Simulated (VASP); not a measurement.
Write the native input for VASP 6.6.1 that does the following.

```
Task                   : single point
Functional             : PBE
Dispersion             : D3(BJ)
Potentials or basis    : VASP PAW PBE potentials, release 64 (Be, C)
Cutoff                 : 520 eV
k mesh                 : 3 × 4 × 1, shifted
Occupations            : gaussian, width 0.1 eV
Spin                   : no spin polarisation
Dipole correction      : no
Further INCAR settings : ALGO = Normal; EDIFF = 1e-06; NBANDS = 11
```

The structure of Be2C lies in POSCAR:

```
Be2C
1.0
    0.0000000000      2.1622559729      2.1622559729
    2.1622559729      0.0000000000      2.1622559729
    2.1622559729      2.1622559729      0.0000000000
Be C
2 1
Direct
    0.7529023022      0.7404255186      0.7480925109
    0.2410285861      0.2554376110      0.2611381386
    0.0045535774      0.0031041653     -0.0069260995
```

One way to write it, as run:

INCAR

```
ALGO = Normal ; EDIFF = 1E-6
ENCUT = 520 ; GGA = PE
GGA_COMPAT = F ; ISIF = 2
ISMEAR = 0 ; IVDW = 12
LASPH = T ; LCHARG = T
LELF = T ; LREAL = F
LVHAR = T ; LWAVE = F
NBANDS = 11 ; NELM = 120
PREC = Accurate ; SIGMA = 0.1
```

KPOINTS

```
Automatic mesh
0
Gamma
  3 4 1
  0.25 0.25 0.25
```

Potentials or basis: VASP PAW PBE potentials, release 64 (Be, C).

The run is started by

```bash
$ cat potpaw_PBE.64/Be/POTCAR potpaw_PBE.64/C/POTCAR > POTCAR
$ mpirun -np 1 vasp_std > vasp.out
```

Results of the run:

```json
{
 "Pressure": "-8.0 GPa",
 "Largest force": "0.538 eV/Å",
 "Band gap on the k mesh": "4.43 eV, indirect (least direct gap 5.88 eV)",
 "Dispersion energy per atom": "-0.313 eV"
}
```

Caveat: the k points lie up to 2.52 Å⁻¹ apart.

It took 5.8 s on 1 thread of Intel(R) Xeon(R) Platinum 8375C CPU @ 2.90GHz (Ice Lake), on a shared host, peak memory 0.14 GiB.
